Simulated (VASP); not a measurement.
# In2Se in VASP: notebook

In2Se is run at these levels: PBE, r2SCAN; tasks: single point.

Program: VASP 6.6.1. These are calculated values, not measurements. Logs are shortened: lines on timing, memory, paths and dates and some standing lists are left out, and cuts for length are marked.

### Step 1. The cell of the first run

The cell holds a slab with vacuum, 3 atoms: a = 2.841 Å, b = 2.841 Å, c = 15.125 Å, α = 90.00°, β = 90.00°, γ = 120.00°.

The cell was generated, and may not be a known phase.

### Step 2. Single point, PBE

Contents of INCAR:

```
SYSTEM = In2Se
ALGO = Normal
EDIFF = 1E-7
ENCUT = 520
GGA = PE
ISIF = 2
ISMEAR = 0
LASPH = .TRUE.
LCHARG = .FALSE.
LREAL = .FALSE.
LWAVE = .FALSE.
NBANDS = 23
NELM = 100
PREC = Accurate
SIGMA = 0.1
```

Contents of KPOINTS:

```
k-points
0
G
  6 6 1
  0 0 0
```

Contents of POSCAR:

```
In2Se
1.0
    2.8406594600      0.0000000000      0.0000000000
   -1.4203297300      2.4600832500      0.0000000000
    0.0000000000      0.0000000000     15.1250434600
In Se
2 1
Direct
    0.6666666700      0.3333333300      0.9079995200
    0.6666666700      0.3333333300      0.0920004800
    0.3333333300      0.6666666700      0.0000000000
```

Potentials or basis: VASP PAW PBE potentials, release 64 (In_d, Se).

Run with:

```
cat potpaw_PBE.64/In_d/POTCAR potpaw_PBE.64/Se/POTCAR > POTCAR
mpirun -np 1 vasp_std > vasp.out
```

OUTCAR:

```text
SYSTEM = In2Se
   EDIFF = 1E-7
   ENCUT = 520
   GGA = PE
   ISIF = 2
   ISMEAR = 0
   LASPH = .TRUE.
   LREAL = .FALSE.
   NELM = 100
   PREC = Accurate

 ion  position               nearest neighbor table
   1  0.667  0.333  0.908-   3 2.15   3 2.15   3 2.15   2 2.78   2 3.98   2 3.98   2 3.98   2 3.98
                             2 3.98   2 3.98
   2  0.667  0.333  0.092-   3 2.15   3 2.15   3 2.15   1 2.78   1 3.98   1 3.98   1 3.98   1 3.98
                             1 3.98   1 3.98
   3  0.333  0.667  0.000-   1 2.15   2 2.15   1 2.15   2 2.15   1 2.15   2 2.15

  LATTYP: Found a hexagonal cell.
 ALAT       =     2.8406594600
 C/A-ratio  =     5.3244831607

  Lattice vectors:

 A1 = (   2.8406594600,   0.0000000000,   0.0000000000)
 A2 = (  -1.4203297300,   2.4600832500,   0.0000000000)
 A3 = (   0.0000000000,   0.0000000000,  15.1250434600)

Analysis of symmetry for initial positions (statically):
=====================================================================
 Subroutine PRICEL returns:
 Original cell was already a primitive cell.

 Routine SETGRP: Setting up the symmetry group for a
 hexagonal supercell.

 Subroutine GETGRP returns: Found 12 space group operations
 (whereof 12 operations were pure point group operations)
 out of a pool of 24 trial point group operations.

The static configuration has the point symmetry D_3h.

Analysis of symmetry for dynamics (positions and initial velocities):
=====================================================================
 Subroutine PRICEL returns:
 Original cell was already a primitive cell.

 Routine SETGRP: Setting up the symmetry group for a
 hexagonal supercell.

 Subroutine GETGRP returns: Found 12 space group operations
 (whereof 12 operations were pure point group operations)
 out of a pool of 24 trial point group operations.

The dynamic configuration has the point symmetry D_3h.

 Subroutine INISYM returns: Found 12 space group operations
 (whereof 12 operations are pure point group operations),
 and found     1 'primitive' translations

----------------------------------------------------------------------------------------

                                     Primitive cell

  volume of cell :     105.6977

  direct lattice vectors                    reciprocal lattice vectors
     2.840659460  0.000000000  0.000000000     0.352030933  0.203245154  0.000000000
    -1.420329730  2.460083250  0.000000000     0.000000000  0.406490309  0.000000000
     0.000000000  0.000000000 15.125043460     0.000000000  0.000000000  0.066115513

  length of vectors
     2.840659460  2.840659455 15.125043460     0.406490308  0.406490309  0.066115513

  position of ions in fractional coordinates (direct lattice)
     0.666666670  0.333333330  0.907999520
     0.666666670  0.333333330  0.092000480
     0.333333330  0.666666670  0.000000000

  ion indices of the primitive-cell ions
   primitive index   ion index
                 1           1
                 2           2
                 3           3

----------------------------------------------------------------------------------------

 KPOINTS: k-points

Automatic generation of k-mesh.
 Grid dimensions read from file:
 generate k-points for:    6    6    1

 Generating k-lattice:

  Cartesian coordinates                     Fractional coordinates (reciprocal lattice)
     0.058671822  0.033874192  0.000000000     0.166666667  0.000000000  0.000000000
     0.000000000  0.067748385  0.000000000     0.000000000  0.166666667  0.000000000
     0.000000000  0.000000000  0.066115513     0.000000000  0.000000000  1.000000000

  Length of vectors
     0.067748385  0.067748385  0.066115513

  Shift w.r.t. Gamma in fractional coordinates (k-lattice)
     0.000000000  0.000000000  0.000000000

 Subroutine IBZKPT returns following result:
 ===========================================

 Found      7 irreducible k-points:

 Following reciprocal coordinates:
            Coordinates               Weight
  0.000000  0.000000  0.000000      1.000000
  0.166667 -0.000000  0.000000      6.000000
  0.333333 -0.000000  0.000000      6.000000
  0.500000 -0.000000  0.000000      3.000000
  0.166667  0.166667  0.000000      6.000000
  0.333333  0.166667  0.000000     12.000000
  0.333333  0.333333  0.000000      2.000000
   k-points           NKPTS =      7   k-points in BZ     NKDIM =      7   number of bands    NBANDS=     23
   number of dos      NEDOS =    301   number of ions     NIONS =      3
   total plane-waves  NPLWV =  64512
   dimension x,y,z NGX =    24 NGY =   24 NGZ =  112
   dimension x,y,z NGXF=    48 NGYF=   48 NGZF=  224
   ions per type =               2   1
   NGX,Y,Z   is equivalent  to a cutoff of  14.05, 14.05, 12.31 a.u.
   NGXF,Y,Z  is equivalent  to a cutoff of  28.09, 28.09, 24.62 a.u.
 SYSTEM =  In2Se
   PREC   = accura    normal or accurate (medium, high low for compatibility)
   ISTART =      0    job   : 0-new  1-cont  2-samecut
   ICHARG =      2    charge: 1-file 2-atom 10-const
   ISPIN  =      1    spin polarized calculation?
   LNONCOLLINEAR =      F non collinear calculations
   LSORBIT =      F    spin-orbit coupling
   LASPH  =      T    aspherical Exc in radial PAW
   ENCUT  =  520.0 eV  38.22 Ry    6.18 a.u.   5.28  5.28 28.12*2*pi/ulx,y,z
   NELM   =    100;   NELMIN=  2; NELMDL= -5     # of ELM steps
   EDIFF  = 0.1E-06   stopping-criterion for ELM
   LREAL  =      F    real-space projection
   EDIFFG = 0.1E-05   stopping-criterion for IOM
   NSW    =      0    number of steps for IOM
   IBRION =     -1    ionic relax: 0-MD 1-quasi-New 2-CG
   NFREE  =      0    steps in history (QN), initial steepest desc. (CG)
   ISIF   =      2    stress and relaxation
   ISYM   =      2    0-nonsym 1-usesym 2-fastsym
   POTIM  = 0.5000    time-step for ionic-motion
   TEBEG  =    0.0;   TEEND  =   0.0 temperature during run
   PSTRESS=    0.0 pullay stress
   NELECT =      32.0000    total number of electrons
   NUPDOWN=      -1.0000    fix difference up-down
   EMIN   =  10.00;   EMAX   =-10.00  energy-range for DOS
   EFERMI =   0.00;   METHOD = LEGACY
   ISMEAR =     0;   SIGMA  =   0.10  broadening in eV -4-tet -1-fermi 0-gaus
   EFERMI_NEDOS =   21; number of points for ismear=-14 and -15
   IALGO  =     38    algorithm
   IMIX   =      4    mixing-type and parameters
     AMIX     =   0.40;   BMIX     =  1.00
     AMIX_MAG =   1.60;   BMIX_MAG =  1.00
  volume/ion in A,a.u.               =      35.23       237.76
  Fermi-wavevector in a.u.,A,eV,Ry     =   1.099266  2.077312 16.441098  1.208387
  Thomas-Fermi vector in A             =   2.235658
   LORBIT       =      0    0 simple, 1 ext, 2 COOP (PROOUT), +10 PAW based schemes
   GGA     = PE    functional components
   LHFCALC =     F    Hartree Fock is set to
   AEXX    =    0.0000 exact exchange contribution
   IVDW    =     0    specifies the selected vdW correction
   LEPSILON=     F    determine dielectric tensor
   LRPA    =     F    only Hartree local field effects (RPA)
 non-spin polarized calculation
 Gauss-broadening in eV      SIGMA  =   0.10
  energy-cutoff  :      520.00
  volume of cell :      105.70
 maximum number of plane-waves:      2869
 NGX is ok and might be reduce to    24
   NGX = 11   NGY = 11   NGZ = 57

 number of electron      32.0000002 magnetization

 Free energy of the ion-electron system (eV)
  ---------------------------------------------------
  ext. energy  EPLUGINS =         0.00000000
  ---------------------------------------------------
  free energy    TOTEN  =         9.30434770 eV

  energy without entropy =        9.30434802  energy(sigma->0) =        9.30434786

 E-fermi :   3.5398     XC(G=0):  -5.9782

 val. band max:        3.2186889488   @ k =   0.5000  -0.0000   0.0000
 cond. band min:       3.8609558970   @ k =   0.5000  -0.0000   0.0000
 fundamental gap:      0.6422669482
 Fermi energy:         3.5398212385

 k-point     1 :       0.0000    0.0000    0.0000
  band No.  band energies     occupation
      1     -19.3265      2.00000
      2     -14.0752      2.00000
      3     -13.9435      2.00000
      4     -13.6719      2.00000
      5     -13.6719      2.00000
      6     -13.3456      2.00000
[... 15 lines left out ...]
     22      10.2236      0.00000
     23      11.0665      0.00000

 k-point     2 :       0.1667   -0.0000    0.0000
  band No.  band energies     occupation
      1     -18.8954      2.00000
      2     -14.0810      2.00000
      3     -13.8828      2.00000
      4     -13.6596      2.00000
      5     -13.5587      2.00000
      6     -13.2916      2.00000
[... 15 lines left out ...]
     22      11.3120      0.00000
     23      12.1385      0.00000

 k-point     3 :       0.3333   -0.0000    0.0000
  band No.  band energies     occupation
      1     -17.9337      2.00000
      2     -14.3165      2.00000
      3     -14.2441      2.00000
      4     -13.8529      2.00000
      5     -13.5875      2.00000
      6     -13.3118      2.00000
[... 15 lines left out ...]
     22      10.3509      0.00000
     23      11.2825      0.00000

 k-point     4 :       0.5000   -0.0000    0.0000
  band No.  band energies     occupation
      1     -17.3879      2.00000
      2     -14.4914      2.00000
      3     -14.4482      2.00000
      4     -13.9815      2.00000
      5     -13.6551      2.00000
      6     -13.4504      2.00000
[... 15 lines left out ...]
     22      11.6942      0.00000
     23      12.9405      0.00000

 k-point     5 :       0.1667    0.1667    0.0000
  band No.  band energies     occupation
      1     -18.1900      2.00000
      2     -14.1992      2.00000
      3     -14.0031      2.00000
      4     -13.8010      2.00000
      5     -13.3909      2.00000
      6     -13.2390      2.00000
[... 15 lines left out ...]
     22      10.3128      0.00000
     23      11.2680      0.00000

 k-point     6 :       0.3333    0.1667    0.0000
  band No.  band energies     occupation
      1     -17.3931      2.00000
      2     -14.4583      2.00000
      3     -14.2261      2.00000
      4     -13.9576      2.00000
      5     -13.4666      2.00000
      6     -13.3002      2.00000
[... 15 lines left out ...]
     22      11.0194      0.00000
     23      11.4147      0.00000

 k-point     7 :       0.3333    0.3333    0.0000
  band No.  band energies     occupation
      1     -17.0979      2.00000
      2     -14.6134      2.00000
      3     -14.1011      2.00000
      4     -13.9855      2.00000
      5     -13.1422      2.00000
      6     -13.0279      2.00000
[... 15 lines left out ...]
     22      11.9678      0.00000
     23      13.3619      0.00000

------------------------ aborting loop because EDIFF is reached ----------------------------------------

  FORCE on cell =-STRESS in cart. coord.  units (eV):
  Direction    XX          YY          ZZ          XY          YZ          ZX
  --------------------------------------------------------------------------------------
  -------------------------------------------------------------------------------------
  Total       56.3020765     56.3020763     61.7420885      0.0000000      0.0000000      0.0000000
  in kB      853.4329112    853.4329071    935.8931954      0.0000000      0.0000000      0.0000000
  external PRESSURE =     880.9196713 kB  Pullay stress =       0.0000000 kB

 VOLUME and BASIS-vectors are now :
 -----------------------------------------------------------------------------
  energy-cutoff  :      520.00
  volume of cell :      105.70
      direct lattice vectors                 reciprocal lattice vectors
     2.840659460  0.000000000  0.000000000     0.352030933  0.203245154  0.000000000
    -1.420329730  2.460083250  0.000000000     0.000000000  0.406490309  0.000000000
     0.000000000  0.000000000 15.125043460     0.000000000  0.000000000  0.066115513

 POSITION                                       TOTAL-FORCE (eV/Angst)
 -----------------------------------------------------------------------------------
      1.42033      0.82003     13.73353        -0.000000      0.000000    -22.193791
      1.42033      0.82003      1.39151        -0.000000      0.000000     22.193791
     -0.00000      1.64006      0.00000         0.000000     -0.000000      0.000000
 -----------------------------------------------------------------------------------
    total drift:                               -0.000005      0.000003      0.000000

  FREE ENERGIE OF THE ION-ELECTRON SYSTEM (eV)
  ---------------------------------------------------
  free  energy   TOTEN  =         9.3043477037 eV

  energy  without entropy=        9.3043480160  energy(sigma->0) =        9.30434786
```

Run time: 20 s. Hardware: 1 thread of AMD EPYC 9R45 (Zen 5), shared host; peak memory 0.21 GiB.

Results:

```
Free energy            : 9.3043 eV
Largest force          : 22.194 eV/Å
Band gap on the k mesh : 0.64 eV
```

Forces in eV/Å, atoms in the order of the input:
```
In    0.000   0.000 -22.194
In    0.000   0.000  22.194
Se    0.000   0.000   0.000
```

Levels at points of the mesh, in eV from the valence-band top:
```tsv
k point	band 13	band 14	band 15	band 16	band 17	band 18	band 19	band 20
(0.00, 0.00, 0.00)	-6.16	-2.97	-0.43	-0.43	3.44	4.36	5.10	5.39
(0.50, 0.00, 0.00)	-8.00	-3.65	-3.63	0.00	0.64	2.39	3.32	5.97
```

Caveat: the k points lie up to 0.43 Å⁻¹ apart; there is no dipole correction, which matters where the two faces differ; semilocal functionals underestimate gaps, and a narrow one can read as zero; spin-orbit coupling is left out, which moves the levels of the heavy elements.

### Step 3. Single point, r2SCAN

This run uses another cell than the first one.

Contents of POSCAR:

```
In2Se
1.0
    4.0062318439      0.0000000000      0.0000000000
   -2.0031159220      3.4694985503      0.0000000000
    0.0000000000      0.0000000000     11.7283769302
In Se
2 1
Direct
    0.6666666667      0.3333333333      0.8402328893
    0.6666666667      0.3333333333      0.1597671107
    0.3333333333      0.6666666667      0.0000000000
```

Contents of INCAR.step1:

```
ALGO = Normal
EDIFF = 1E-4
ENCUT = 520
GGA = PE
ISMEAR = 0
LASPH = True
LCHARG = False
LREAL = False
LWAVE = True
NBANDS = 23
NELM = 100
PREC = Accurate
SIGMA = 0.02
```

Contents of INCAR.step2:

```
ALGO = Normal
EDIFF = 1E-7
ENCUT = 520
ISIF = 2
ISMEAR = 0
ISTART = 1
LASPH = True
LCHARG = False
LMIXTAU = True
LREAL = False
LWAVE = False
METAGGA = R2SCAN
NBANDS = 23
NELM = 100
PREC = Accurate
SIGMA = 0.02
```

Contents of KPOINTS:

```
k-points
0
Gamma
  12 12 4
```

Potentials or basis: VASP PAW PBE potentials, release 64 (In_d, Se).

Run with:

```
cat potpaw_PBE.64/In_d/POTCAR potpaw_PBE.64/Se/POTCAR > POTCAR
cp INCAR.step1 INCAR
mpirun -np 1 vasp_std > vasp.out
cp INCAR.step2 INCAR
mpirun -np 1 vasp_std > vasp.out
```

It took 14 min on 1 thread of AMD EPYC 9R45 (Zen 5), shared host; peak memory 0.41 GiB.

It converged, with:

| Item | Value |
| --- | --- |
| Free energy | -60.2855 eV |
| Pressure | -0.5 GPa |
| Largest force | 0.122 eV/Å |
| Band gap on the k mesh | 1.15 eV |

Forces in eV/Å, atoms in the order of the input:
```
In   0.000  0.000  0.122
In   0.000  0.000 -0.122
Se   0.000  0.000  0.000
```

Levels at points of the mesh, in eV from the valence-band top:
| k point | band 12 | band 13 | band 14 | band 15 | band 16 | band 17 | band 18 | band 19 | band 20 | band 21 |
| --- | --- | --- | --- | --- | --- | --- | --- | --- | --- | --- |
| (0.00, 0.00, 0.00) | -6.07 | -3.86 | -0.83 | -0.83 | -0.40 | 1.99 | 4.89 | 5.20 | 5.82 | 5.82 |
| (0.50, 0.00, 0.00) | -5.47 | -3.70 | -2.18 | -1.73 | -0.83 | 1.31 | 2.69 | 3.98 | 4.36 | 4.61 |
| (0.00, 0.00, 0.50) | -6.07 | -3.86 | -0.83 | -0.83 | -0.43 | 2.11 | 4.29 | 5.82 | 5.82 | 6.43 |
| (0.50, 0.00, 0.50) | -5.47 | -3.70 | -2.18 | -1.73 | -0.82 | 1.32 | 2.67 | 4.01 | 4.35 | 4.50 |

Caveat: the PAW data sets were made with another functional, which shifts forces and pressure a little; spin-orbit coupling is left out, which moves the levels of the heavy elements. A k mesh can miss the band edges.
